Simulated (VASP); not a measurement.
# Ru (Fd-3m) in VASP: further runs

The runs below take Ru through relaxation of cell and atoms, with PBEsol.

Program: VASP 6.6.1. These are calculated values, not measurements. Logs are shortened: lines on timing, memory, paths and dates and some standing lists are left out, and cuts for length are marked.

## Step 1: The cell of the first run

It takes space group Fd-3m (No. 227, cubic). The conventional cell has a = 4.139 Å, b = 4.139 Å, c = 4.139 Å, α = 90.00°, β = 90.00°, γ = 90.00°. Within 2.4 Å of Ru (site symmetry -43m) lie 4 Ru at 1.79 Å.

This isn't the form of Ru at room conditions, which is hcp.

## Step 2: Relaxation of cell and atoms, PBEsol, target pressure 520 GPa, at which the enthalpy is minimised

File INCAR:

```
SYSTEM = Ru
PREC = Accurate
ENCUT = 600
EDIFF = 1E-6
ISMEAR = -1
SIGMA = 0.1
LREAL = .False.
LASPH = .True.
NELM = 60
ALGO = Normal
ISIF = 3
LWAVE = .False.
LCHARG = .False.
GGA = PS
IBRION = 2
NSW = 60
EDIFFG = -0.005
PSTRESS = 5200.0
```

File KPOINTS:

```
Automatic mesh
0
Gamma
  15 15 15
  0 0 0
```

File POSCAR:

```
Ru
1.0
    0.0000000000      2.0695601480      2.0695601480
    2.0695601480      0.0000000000      2.0695601480
    2.0695601480      2.0695601480      0.0000000000
Ru
2
Direct
   -0.1250000000     -0.1250000000     -0.1250000000
    0.1250000000      0.1250000000      0.1250000000
```

Potentials or basis: VASP PAW PBE potentials, release 64 (Ru_pv).

The run is started by

```console
cat potpaw_PBE.64/Ru_pv/POTCAR > POTCAR
mpirun -np 1 vasp_std > vasp.out
```

OUTCAR:

```text
SYSTEM = Ru
   PREC = Accurate
   ENCUT = 600
   EDIFF = 1E-6
   ISMEAR = -1
   LREAL = .False.
   LASPH = .True.
   NELM = 60
   ISIF = 3
   GGA = PS
   IBRION = 2
   NSW = 60
   EDIFFG = -0.005
   PSTRESS = 5200.0

 ion  position               nearest neighbor table
   1  0.875  0.875  0.875-   2 1.79   2 1.79   2 1.79   2 1.79
   2  0.125  0.125  0.125-   1 1.79   1 1.79   1 1.79   1 1.79

  LATTYP: Found a face centered cubic cell.
 ALAT       =     4.1391202960

  Lattice vectors:

 A1 = (   0.0000000000,   2.0695601480,   2.0695601480)
 A2 = (   2.0695601480,   0.0000000000,   2.0695601480)
 A3 = (   2.0695601480,   2.0695601480,   0.0000000000)

Analysis of symmetry for initial positions (statically):
=====================================================================
 Subroutine PRICEL returns:
 Original cell was already a primitive cell.

 Routine SETGRP: Setting up the symmetry group for a
 face centered cubic supercell.

 Subroutine GETGRP returns: Found 48 space group operations
 (whereof 12 operations were pure point group operations)
 out of a pool of 48 trial point group operations.

The static configuration has the point symmetry D_3d.
 The point group associated with its full space group is O_h .

Analysis of symmetry for dynamics (positions and initial velocities):
=====================================================================
 Subroutine PRICEL returns:
 Original cell was already a primitive cell.

 Routine SETGRP: Setting up the symmetry group for a
 face centered cubic supercell.

 Subroutine GETGRP returns: Found 48 space group operations
 (whereof 12 operations were pure point group operations)
 out of a pool of 48 trial point group operations.

The dynamic configuration has the point symmetry D_3d.
 The point group associated with its full space group is O_h .

 Subroutine INISYM returns: Found 48 space group operations
 (whereof 12 operations are pure point group operations),
 and found     1 'primitive' translations

----------------------------------------------------------------------------------------

                                     Primitive cell

  volume of cell :      17.7282

  direct lattice vectors                    reciprocal lattice vectors
     0.000000000  2.069560148  2.069560148    -0.241597230  0.241597230  0.241597230
     2.069560148  0.000000000  2.069560148     0.241597230 -0.241597230  0.241597230
     2.069560148  2.069560148  0.000000000     0.241597230  0.241597230 -0.241597230

  length of vectors
     2.926800029  2.926800029  2.926800029     0.418458678  0.418458678  0.418458678

  position of ions in fractional coordinates (direct lattice)
     0.875000000  0.875000000  0.875000000
     0.125000000  0.125000000  0.125000000

  ion indices of the primitive-cell ions
   primitive index   ion index
                 1           1
                 2           2

----------------------------------------------------------------------------------------

 KPOINTS: Automatic mesh

Automatic generation of k-mesh.
 Grid dimensions read from file:
 generate k-points for:   15   15   15

 Generating k-lattice:

  Cartesian coordinates                     Fractional coordinates (reciprocal lattice)
    -0.016106482  0.016106482  0.016106482     0.066666667  0.000000000  0.000000000
     0.016106482 -0.016106482  0.016106482     0.000000000  0.066666667  0.000000000
     0.016106482  0.016106482 -0.016106482     0.000000000  0.000000000  0.066666667

  Length of vectors
     0.027897245  0.027897245  0.027897245

  Shift w.r.t. Gamma in fractional coordinates (k-lattice)
     0.000000000  0.000000000  0.000000000

 Subroutine IBZKPT returns following result:
 ===========================================

 Found    120 irreducible k-points:

 Following reciprocal coordinates:
            Coordinates               Weight
  0.000000  0.000000  0.000000      1.000000
  0.066667  0.000000  0.000000      8.000000
  0.133333  0.000000  0.000000      8.000000
  0.200000  0.000000  0.000000      8.000000
  0.266667  0.000000  0.000000      8.000000
  0.333333  0.000000  0.000000      8.000000
[... 16 lines left out ...]
  0.133333  0.133333  0.000000      6.000000
  0.200000  0.133333  0.000000     24.000000
 [... further k-points ...]
   k-points           NKPTS =    120   k-points in BZ     NKDIM =    120   number of bands    NBANDS=     18
   number of dos      NEDOS =    301   number of ions     NIONS =      2
   total plane-waves  NPLWV =  13824
   dimension x,y,z NGX =    24 NGY =   24 NGZ =   24
   dimension x,y,z NGXF=    48 NGYF=   48 NGZF=   48
   ions per type =               2
   NGX,Y,Z   is equivalent  to a cutoff of  13.63, 13.63, 13.63 a.u.
   NGXF,Y,Z  is equivalent  to a cutoff of  27.26, 27.26, 27.26 a.u.
 SYSTEM =  Ru
   PREC   = accura    normal or accurate (medium, high low for compatibility)
   ISTART =      0    job   : 0-new  1-cont  2-samecut
   ICHARG =      2    charge: 1-file 2-atom 10-const
   ISPIN  =      1    spin polarized calculation?
   LNONCOLLINEAR =      F non collinear calculations
   LSORBIT =      F    spin-orbit coupling
   LASPH  =      T    aspherical Exc in radial PAW
   ENCUT  =  600.0 eV  44.10 Ry    6.64 a.u.   5.85  5.85  5.85*2*pi/ulx,y,z
   NELM   =     60;   NELMIN=  2; NELMDL= -5     # of ELM steps
   EDIFF  = 0.1E-05   stopping-criterion for ELM
   LREAL  =      F    real-space projection
   EDIFFG = -.5E-02   stopping-criterion for IOM
   NSW    =     60    number of steps for IOM
   IBRION =      2    ionic relax: 0-MD 1-quasi-New 2-CG
   NFREE  =      1    steps in history (QN), initial steepest desc. (CG)
   ISIF   =      3    stress and relaxation
   ISYM   =      2    0-nonsym 1-usesym 2-fastsym
   POTIM  = 0.5000    time-step for ionic-motion
   TEBEG  =    0.0;   TEEND  =   0.0 temperature during run
   PSTRESS= 5200.0 pullay stress
   NELECT =      28.0000    total number of electrons
   NUPDOWN=      -1.0000    fix difference up-down
   EMIN   =  10.00;   EMAX   =-10.00  energy-range for DOS
   EFERMI =   0.00;   METHOD = LEGACY
   ISMEAR =    -1;   SIGMA  =   0.10  broadening in eV -4-tet -1-fermi 0-gaus
   EFERMI_NEDOS =   21; number of points for ismear=-14 and -15
   IALGO  =     38    algorithm
   IMIX   =      4    mixing-type and parameters
     AMIX     =   0.40;   BMIX     =  1.00
     AMIX_MAG =   1.60;   BMIX_MAG =  1.00
  volume/ion in A,a.u.               =       8.86        59.82
  Fermi-wavevector in a.u.,A,eV,Ry     =   1.906512  3.602785 49.454273  3.634787
  Thomas-Fermi vector in A             =   2.944243
   LORBIT       =      0    0 simple, 1 ext, 2 COOP (PROOUT), +10 PAW based schemes
   GGA     = PS    functional components
   LHFCALC =     F    Hartree Fock is set to
   AEXX    =    0.0000 exact exchange contribution
   IVDW    =     0    specifies the selected vdW correction
   LEPSILON=     F    determine dielectric tensor
   LRPA    =     F    only Hartree local field effects (RPA)
 conjugate gradient relaxation of ions
 non-spin polarized calculation
  energy-cutoff  :      600.00
  volume of cell :       17.73
 maximum number of plane-waves:       609
   NGX = 11   NGY = 11   NGZ = 11

--------------------------------------- Ionic step        1  -------------------------------------------

 number of electron      28.0000006 magnetization

 Free energy of the ion-electron system (eV)
  ---------------------------------------------------
  ext. energy  EPLUGINS =         0.00000000
  ---------------------------------------------------
  free energy    TOTEN  =         9.98399421 eV

  energy without entropy =       10.02975241  energy(sigma->0) =       10.00687331

------------------------ aborting loop because EDIFF is reached ----------------------------------------

  FORCE on cell =-STRESS in cart. coord.  units (eV):
  Direction    XX          YY          ZZ          XY          YZ          ZX
  --------------------------------------------------------------------------------------
  -------------------------------------------------------------------------------------
  Total       86.2961294     86.2961294     86.2961294     -0.0000000     -0.0000000      0.0000000
  in kB     7798.9788940   7798.9788940   7798.9788940     -0.0000000     -0.0000000      0.0000000
  external PRESSURE =    2598.9788940 kB  Pullay stress =    5200.0000000 kB
[... 23 lines left out ...]
  enthalpy is  TOTEN    =        67.5222795443 eV   P V=       57.5382853363

--------------------------------------- Ionic step        2  -------------------------------------------

 number of electron      28.0000051 magnetization

 E-fermi :   0.4598     XC(G=0):  -7.8740

 val. band max:        0.4597276786   @ k =   0.2667   0.2000   0.0000
 cond. band min:       0.4598828913   @ k =   0.2667   0.2000   0.0000
 fundamental gap:      0.0001552127
 Fermi energy:         0.4597972250

 k-point     1 :       0.0000    0.0000    0.0000
  band No.  band energies     occupation
      1     -41.5400      2.00000
      2     -41.5400      2.00000
      3     -41.5400      2.00000
      4     -41.4242      2.00000
      5     -41.4242      2.00000
      6     -41.4242      2.00000
[... 10 lines left out ...]
     17       0.8872      0.02746
     18       8.2929      0.00000
[... 466 lines left out ...]
      2     -41.4779      2.00000
      3     -41.4768      2.00000
      4     -41.4331      2.00000
      5     -41.4134      2.00000
      6     -41.4133      2.00000
[... 10 lines left out ...]
     17       0.9611      0.01321
     18       5.9105      0.00000

 [... further k-points ...]

------------------------ aborting loop because EDIFF is reached ----------------------------------------

  FORCE on cell =-STRESS in cart. coord.  units (eV):
  Direction    XX          YY          ZZ          XY          YZ          ZX
  --------------------------------------------------------------------------------------
  -------------------------------------------------------------------------------------
  Total      -21.2538469    -21.2538469    -21.2538469     -0.0000000      0.0000000     -0.0000000
  in kB     -395.3592715   -395.3592715   -395.3592715     -0.0000000      0.0000000     -0.0000000
  external PRESSURE =   -5595.3592715 kB  Pullay stress =    5200.0000000 kB
[... 55 lines left out ...]
  FREE ENERGIE OF THE ION-ELECTRON SYSTEM (eV)
  ---------------------------------------------------
  free  energy   TOTEN  =        -2.7980960364 eV

  energy  without entropy=       -2.7594275729  energy(sigma->0) =       -2.77876180

  enthalpy is  TOTEN    =        65.8341836339 eV   P V=       68.6322796703

[... ionic steps 4 to 10 ...]

--------------------------------------- Ionic step       11  -------------------------------------------

 number of electron      28.0000009 magnetization

------------------------ aborting loop because EDIFF is reached ----------------------------------------

  FORCE on cell =-STRESS in cart. coord.  units (eV):
  Direction    XX          YY          ZZ          XY          YZ          ZX
  --------------------------------------------------------------------------------------
  -------------------------------------------------------------------------------------
  Total       65.7478893     65.7478893     65.7478893     -0.0000000     -0.0000000     -0.0000000
  in kB     5208.9470383   5208.9470383   5208.9470383     -0.0000000     -0.0000000     -0.0000000
  external PRESSURE =       8.9470383 kB  Pullay stress =    5200.0000000 kB
[... 61 lines left out ...]
  enthalpy is  TOTEN    =        65.6229044459 eV   P V=       65.6461936976

--------------------------------------- Ionic step       13  -------------------------------------------

 number of electron      28.0000009 magnetization

 Free energy of the ion-electron system (eV)
  ---------------------------------------------------
  ext. energy  EPLUGINS =         0.00000000
  ---------------------------------------------------
  free energy    TOTEN  =        -0.04577515 eV

  energy without entropy =       -0.00479854  energy(sigma->0) =       -0.02528684

 E-fermi :  19.2550     XC(G=0): -15.6845

 val. band max:       19.2283528719   @ k =  -0.4667   0.4667   0.0000
 cond. band min:      19.2754538866   @ k =   0.3333   0.1333   0.0667
 fundamental gap:      0.0471010147
 Fermi energy:        19.2550228786

 k-point     1 :       0.0000    0.0000    0.0000
  band No.  band energies     occupation
      1     -27.9643      2.00000
      2     -27.9643      2.00000
      3     -27.9643      2.00000
      4     -23.4765      2.00000
      5     -23.4765      2.00000
      6     -23.4765      2.00000
[... 10 lines left out ...]
     17      24.4458      0.00000
     18      29.8150      0.00000
[... 466 lines left out ...]
      2     -28.3251      2.00000
      3     -27.6427      2.00000
      4     -23.7365      2.00000
      5     -22.9865      2.00000
      6     -22.9827      2.00000
[... 10 lines left out ...]
     17      25.0051      0.00000
     18      29.5828      0.00000

 [... further k-points ...]

------------------------ aborting loop because EDIFF is reached ----------------------------------------

  FORCE on cell =-STRESS in cart. coord.  units (eV):
  Direction    XX          YY          ZZ          XY          YZ          ZX
  --------------------------------------------------------------------------------------
  -------------------------------------------------------------------------------------
  Total       65.6766205     65.6766205     65.6766205     -0.0000000     -0.0000000     -0.0000000
  in kB     5200.6297680   5200.6297680   5200.6297680     -0.0000000     -0.0000000     -0.0000000
  external PRESSURE =       0.6297680 kB  Pullay stress =    5200.0000000 kB
[... 17 lines left out ...]
  FREE ENERGIE OF THE ION-ELECTRON SYSTEM (eV)
  ---------------------------------------------------
  free  energy   TOTEN  =        -0.0457751466 eV

  energy  without entropy=       -0.0047985366  energy(sigma->0) =       -0.02528684

  enthalpy is  TOTEN    =        65.6228922445 eV   P V=       65.6686673910

 reached required accuracy - stopping structural energy minimisation
```

Run time: 3.3 min. Hardware: 1 thread of AMD EPYC 9R14 (Zen 4), shared host; peak memory 0.14 GiB.

What came out:

```
Free energy                                                : -0.0458 eV
Relaxed volume                                             : 10.12 Å³/atom
Relaxed cell                                               : a = 3.059 Å, b = 3.059 Å, c = 3.059 Å, α = 60.00°, β = 60.00°, γ = 60.00°
Space group after relaxing (to 0.1 Å)                      : Fd-3m (No. 227)
Energy change on relaxing (the run minimises the enthalpy) : -5014.9 meV/atom
Ionic steps                                                : 13
Pressure after relaxing                                    : 520.1 GPa
Band gap on the k mesh                                     : zero (bands 14 and 15 overlap by 2.04 eV)
```

Step by step:
```csv
step,energy change (eV),largest force (eV/Å),pressure (GPa),volume (Å³)
1,0.0000,0.0000,779.90,17.73
2,-19.5405,0.0000,-39.54,86.13
3,-12.7821,0.0000,447.59,21.15
4,-10.1035,0.0000,518.04,20.26
5,-9.9322,0.0000,522.50,20.20
6,-9.9456,0.0000,522.22,20.21
7,-9.9857,0.0000,521.26,20.22
8,-9.9862,0.0000,521.17,20.22
9,-9.9876,0.0000,521.15,20.22
10,-9.9904,0.0000,521.10,20.22
11,-9.9960,0.0000,520.89,20.22
12,-10.0073,0.0000,520.60,20.23
13,-10.0298,0.0000,520.06,20.23
```

Final structure:
```xyz
2
Lattice="0.0000 2.1628 2.1628 2.1628 0.0000 2.1628 2.1628 2.1628 0.0000" Properties=species:S:1:pos:R:3 pbc="T T T"
Ru    3.7849    3.7849    3.7849
Ru    0.5407    0.5407    0.5407
```

Levels at points of the mesh, in eV from the Fermi level:
```
           k point  band 10  band 11  band 12  band 13  band 14  band 15  band 16  band 17  band 18
(0.00, 0.00, 0.00)    -6.05    -6.05    -6.05    -0.38    -0.38    -0.38     5.19     5.19    10.56
```

Caveat: the cell is relaxed towards a set pressure, so the run minimises the enthalpy, not the energy; atoms lie so close that the PAW spheres overlap strongly, which falsifies energies and pressures; the PAW data sets were made with another functional, which shifts forces and pressure a little.

## Step 3: Relaxation of cell and atoms, PBEsol, target pressure 520 GPa, at which the enthalpy is minimised

This run uses another cell than the first one, of 10.14 Å³/atom.

File INCAR:

```
SYSTEM = Ru
  PREC = Accurate
  ENCUT = 600
  EDIFF = 1E-6
  ISMEAR = -1
  SIGMA = 0.1
  LREAL = .False.
  LASPH = .True.
  NELM = 60
  ALGO = Normal
  ISIF = 3
  LWAVE = .False.
  LCHARG = .False.
  GGA = PS
  IBRION = 2
  NSW = 32
  EDIFFG = -0.005
  PSTRESS = 5200.0
```

File KPOINTS:

```
regular mesh
0
Gamma
  15 15 15
  0 0 0
```

File POSCAR:

```
Ru
1.0
    0.0000000000      2.1642288801      2.1642288801
    2.1642288801      0.0000000000      2.1642288801
    2.1642288801      2.1642288801      0.0000000000
Ru
2
Direct
   -0.1250000000     -0.1250000000     -0.1250000000
    0.1250000000      0.1250000000      0.1250000000
```

Potentials or basis: VASP PAW PBE potentials, release 64 (Ru_pv).

The run is started by

```console
cat potpaw_PBE.64/Ru_pv/POTCAR > POTCAR
mpirun -np 1 vasp_std > vasp.out
```

It took 79 s on 1 thread of AMD EPYC 9R14 (Zen 4), shared host; peak memory 0.15 GiB.

Results (log left out):

| Property | Result |
| --- | --- |
| Free energy | -0.0508 eV |
| Relaxed volume | 10.12 Å³/atom |
| Relaxed cell | a = 3.059 Å, b = 3.059 Å, c = 3.059 Å, α = 60.00°, β = 60.00°, γ = 60.00° |
| Space group after relaxing (to 0.1 Å) | Fd-3m (No. 227) |
| Energy change on relaxing (the run minimises the enthalpy) | +65.2 meV/atom |
| Ionic steps | 4 |
| Pressure after relaxing | 520.0 GPa |
| Band gap on the k mesh | zero (bands 14 and 15 overlap by 2.04 eV) |

Step by step:
```
step  energy change (eV)  largest force (eV/Å)  pressure (GPa)  volume (Å³)
   1              0.0000                0.0000          516.62        20.27
   2              2.1073                0.0000          571.62        19.65
   3              0.1268                0.0000          519.90        20.23
   4              0.1305                0.0000          520.03        20.23
```

Final structure:
```
Ru
1.0
     0.00000    2.16279    2.16279
     2.16279    0.00000    2.16279
     2.16279    2.16279    0.00000
Ru
2
Direct
  0.87500 0.87500 0.87500
  0.12500 0.12500 0.12500
```

Levels at points of the mesh, in eV from the Fermi level:
```tsv
k point	band 10	band 11	band 12	band 13	band 14	band 15	band 16	band 17	band 18
(0.00, 0.00, 0.00)	-6.04	-6.04	-6.04	-0.38	-0.38	-0.38	5.19	5.19	10.31
```

Caveat: the cell is relaxed towards a set pressure, so the run minimises the enthalpy, not the energy; atoms lie so close that the PAW spheres overlap strongly, which falsifies energies and pressures; the PAW data sets were made with another functional, which shifts forces and pressure a little.

The gap in the log of VASP goes by the Fermi energy; the results here count the filled bands.